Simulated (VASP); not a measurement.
# BAs (R3m) in VASP: a series of runs, part 2 of 2

VASP 6.6.1. Earlier steps stand in the parts before.

### Step 3. Single point, PBE (epitaxial 111 strain +1.0%)

INCAR reads:

```
SYSTEM = BAs
ALGO     = Normal         ! electronic algorithm
EDIFF    = 1E-7           ! SCF threshold, eV
ENCUT    = 520            ! plane-wave cutoff, eV
GGA      = PE             ! functional
ISIF     = 2              ! what is computed and relaxed
ISMEAR   = 0              ! smearing method
LASPH    = .TRUE.         ! aspherical terms in the spheres
LCHARG   = .FALSE.        ! write CHGCAR
LREAL    = .FALSE.        ! projectors in reciprocal space
LWAVE    = .FALSE.        ! write WAVECAR
NBANDS   = 11             ! bands
NELM     = 80             ! most SCF steps
PREC     = Accurate       ! precision mode
SIGMA    = 0.01           ! smearing width, eV
```

KPOINTS reads:

```
k-points
0
G
  6 6 6
  0 0 0
```

POSCAR reads:

```
BAs
1.0
   -0.0190848227      2.3967014574      2.3967014574
    2.3967014574     -0.0190848227      2.3967014574
    2.3967014574      2.3967014574     -0.0190848227
B As
1 1
Direct
   -0.0003075408     -0.0003075408     -0.0003075408
    0.2503075408      0.2503075408      0.2503075408
```

Potentials or basis: VASP PAW PBE potentials, release 64 (B, As).

Started as:

```bash
> cat potpaw_PBE.64/B/POTCAR potpaw_PBE.64/As/POTCAR > POTCAR
> mpirun -np 1 vasp_std > vasp.out
```

OUTCAR:

```text
SYSTEM = BAs
   EDIFF = 1E-7
   ENCUT = 520
   GGA = PE
   ISIF = 2
   ISMEAR = 0
   LASPH = .TRUE.
   LREAL = .FALSE.
   NELM = 80
   PREC = Accurate

 ion  position               nearest neighbor table
   1  1.000  1.000  1.000-   2 2.07   2 2.09   2 2.09   2 2.09
   2  0.250  0.250  0.250-   1 2.07   1 2.09   1 2.09   1 2.09

  LATTYP: Found a trigonal (rhomboedric) cell.
 ALAT       =     3.3895014356
 COS(alpha) =     0.4920214471

  Lattice vectors:

 A1 = (  -0.0190848227,   2.3967014574,   2.3967014574)
 A2 = (   2.3967014574,  -0.0190848227,   2.3967014574)
 A3 = (   2.3967014574,   2.3967014574,  -0.0190848227)

Analysis of symmetry for initial positions (statically):
=====================================================================
 Subroutine PRICEL returns:
 Original cell was already a primitive cell.

 Routine SETGRP: Setting up the symmetry group for a
 trigonal (rhombohedral) supercell.

 Subroutine GETGRP returns: Found  6 space group operations
 (whereof  6 operations were pure point group operations)
 out of a pool of 12 trial point group operations.

The static configuration has the point symmetry C_3v.

Analysis of symmetry for dynamics (positions and initial velocities):
[... 164 lines left out ...]
 fundamental gap:      1.2365867819
 Fermi energy:         6.0234157621

 k-point     1 :       0.0000    0.0000    0.0000
  band No.  band energies     occupation
      1      -9.3130      2.00000
      2       5.8635      2.00000
      3       5.8635      2.00000
      4       5.9423      2.00000
      5       9.0752      0.00000
      6       9.0752      0.00000
      7       9.2334      0.00000
      8      10.3259      0.00000
      9      15.3693      0.00000
     10      18.7487      0.00000
     11      18.7487      0.00000
[... 309 lines left out ...]
 k-point    24 :      -0.3333    0.5000    0.1667
  band No.  band energies     occupation
      1      -5.1276      2.00000
      2      -2.2089      2.00000
      3       0.8537      2.00000
      4       1.0553      2.00000
      5       9.6069      0.00000
      6       9.8808      0.00000
      7      14.3431      0.00000
      8      14.6931      0.00000
      9      18.0121      0.00000
     10      21.2647      0.00000
     11      21.5644      0.00000

 [... further k-points ...]
[... 5 lines left out ...]
  --------------------------------------------------------------------------------------
  -------------------------------------------------------------------------------------
  Total        0.0664154      0.0664154      0.0664154      0.2015845      0.2015845      0.2015845
  in kB        3.8190130      3.8190130      3.8190130     11.5914913     11.5914913     11.5914913
  external PRESSURE =       3.8190130 kB  Pullay stress =       0.0000000 kB

 VOLUME and BASIS-vectors are now :
 -----------------------------------------------------------------------------
  energy-cutoff  :      520.00
  volume of cell :       27.86
      direct lattice vectors                 reciprocal lattice vectors
    -0.019084823  2.396701457  2.396701457    -0.206144603  0.207799299  0.207799299
     2.396701457 -0.019084823  2.396701457     0.207799299 -0.206144603  0.207799299
     2.396701457  2.396701457 -0.019084823     0.207799299  0.207799299 -0.206144603

 POSITION                                       TOTAL-FORCE (eV/Angst)
 -----------------------------------------------------------------------------------
      4.77285      4.77285      4.77285        -0.006959     -0.006959     -0.006959
      1.19505      1.19505      1.19505         0.006959      0.006959      0.006959
 -----------------------------------------------------------------------------------
    total drift:                                0.000047      0.000047      0.000047

  FREE ENERGIE OF THE ION-ELECTRON SYSTEM (eV)
  ---------------------------------------------------
  free  energy   TOTEN  =       -11.3925967914 eV

  energy  without entropy=      -11.3925967914  energy(sigma->0) =      -11.39259679
```

OSZICAR:

```text
N       E                     dE             d eps       ncg     rms          rms(c)
DAV:   1     0.126968653332E+02    0.12697E+02   -0.38077E+03   704   0.650E+02
DAV:   2    -0.112738294443E+02   -0.23971E+02   -0.22797E+02   947   0.103E+02
DAV:   3    -0.119928633497E+02   -0.71903E+00   -0.71768E+00   873   0.169E+01
DAV:   4    -0.119948298957E+02   -0.19665E-02   -0.19664E-02   779   0.101E+00
DAV:   5    -0.119948331512E+02   -0.32554E-05   -0.32554E-05   824   0.440E-02    0.479E+00
DAV:   6    -0.114536240467E+02    0.54121E+00   -0.15299E+00   755   0.496E+00    0.233E+00
DAV:   7    -0.113986480476E+02    0.54976E-01   -0.17690E-01   830   0.207E+00    0.970E-01
DAV:   8    -0.113921110145E+02    0.65370E-02   -0.20085E-02   803   0.803E-01    0.970E-02
DAV:   9    -0.113924294882E+02   -0.31847E-03   -0.80026E-04   809   0.161E-01    0.565E-02
DAV:  10    -0.113925904557E+02   -0.16097E-03   -0.19780E-04   741   0.858E-02    0.118E-02
DAV:  11    -0.113925963972E+02   -0.59414E-05   -0.54497E-06   869   0.157E-02    0.975E-03
DAV:  12    -0.113925967429E+02   -0.34572E-06   -0.26882E-06   734   0.914E-03    0.322E-03
DAV:  13    -0.113925967914E+02   -0.48507E-07   -0.76660E-08   742   0.182E-03
   1 F= -.11392597E+02 E0= -.11392597E+02  d E =-.651634E-33
```

stdout:

```text
POSCAR found type information on POSCAR B As
 POSCAR found :  2 types and       2 ions
 scaLAPACK will be used
 LDA part: xc-table for (Slater+PW92), standard interpolation
 POSCAR, INCAR and KPOINTS ok, starting setup
 FFT: planning ... GRIDC
 FFT: planning ... GRID_SOFT
 FFT: planning ... GRID
 WAVECAR not read
 entering main loop
```

Wall time 13 s (1 thread of Intel Xeon 8259CL, shared host); peak memory 0.16 GiB.

Results:

| Quantity | Value |
| --- | --- |
| Free energy | -11.3926 eV |
| Pressure | 0.4 GPa |
| Largest force | 0.012 eV/Å |
| Band gap on the k mesh | 1.24 eV, indirect (least direct gap 3.13 eV) |

Forces on the atoms (eV/Å):
```
B   -0.007 -0.007 -0.007
As   0.007  0.007  0.007
```

Stress tensor (GPa, compression positive):
```
0.38 1.16 1.16
1.16 0.38 1.16
1.16 1.16 0.38
```

Levels at points of the mesh, in eV from the valence-band top:
| k point | band 1 | band 2 | band 3 | band 4 | band 5 | band 6 | band 7 | band 8 | band 9 |
| --- | --- | --- | --- | --- | --- | --- | --- | --- | --- |
| (0.00, 0.00, 0.00) | -15.26 | -0.08 | -0.08 | 0.00 | 3.13 | 3.13 | 3.29 | 4.38 | 9.43 |
| (0.50, 0.00, 0.00) | -12.49 | -8.68 | -1.82 | -1.80 | 2.56 | 4.67 | 4.77 | 8.79 | 12.48 |
| (0.50, 0.50, 0.00) | -11.18 | -8.46 | -4.10 | -3.98 | 1.32 | 1.49 | 11.07 | 11.12 | 12.63 |
| (0.50, 0.50, 0.50) | -12.38 | -8.68 | -1.91 | -1.91 | 2.36 | 4.64 | 4.64 | 8.70 | 12.53 |

Caveat: the cell differs from its parent crystal (epitaxial 111 strain +1.0%). A k mesh can miss the band edges.
